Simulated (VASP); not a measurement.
C: single point with r2SCAN

C:

```
C
1.0
     0.00000    1.81015    1.75665
     1.81015    0.00000    1.75665
     1.81015    1.81015    0.00000
C
2
Direct
  0.50000 0.50000 0.50000
  0.75000 0.75000 0.75000
```

This cell differs from its parent crystal: strain +0.015 along x and y, -0.015 along z.

```yaml
Program: VASP 6.6.1
Task: single point
Functional: r2SCAN
Potentials_or_basis: VASP PAW PBE potentials, release 64 (C_h)
Cutoff: 1430 eV
k_mesh: 12 × 12 × 12
Occupations: gaussian, width 0.05 eV
Spin: no spin polarisation
```

The pressure is -9.3 GPa. The band gap on the k mesh is 3.56 eV (least direct gap 5.28 eV).

Stress tensor (GPa, compression positive):
```
-18.73   0.00   0.00
  0.00 -18.73   0.00
  0.00   0.00   9.50
```

Levels at points of the mesh, in eV from the valence-band top:
```tsv
k point	band 1	band 2	band 3	band 4	band 5	band 6	band 7	band 8
(0.00, 0.00, 0.00)	-22.77	-0.45	-0.45	0.00	5.28	5.68	5.68	13.18
(0.50, 0.00, 0.00)	-16.91	-14.16	-3.50	-2.96	8.09	8.42	9.22	16.29
(0.50, 0.50, 0.00)	-13.45	-13.45	-7.15	-7.15	4.21	4.21	17.48	17.48
(0.50, 0.00, 0.50)	-13.92	-13.92	-6.69	-6.69	4.94	4.94	17.27	17.27
```

Run time: 3 min on 1 thread of AMD EPYC 7R13 Processor (Zen 3) (shared host), peak memory 0.19 GiB.

Caveat: the cell differs from its parent crystal (strain +0.015 along x and y, -0.015 along z); the stress differs along the axes, from -19 to 10 GPa; the PAW data sets were made with another functional, which shifts forces and pressure a little. A k mesh can miss the band edges.
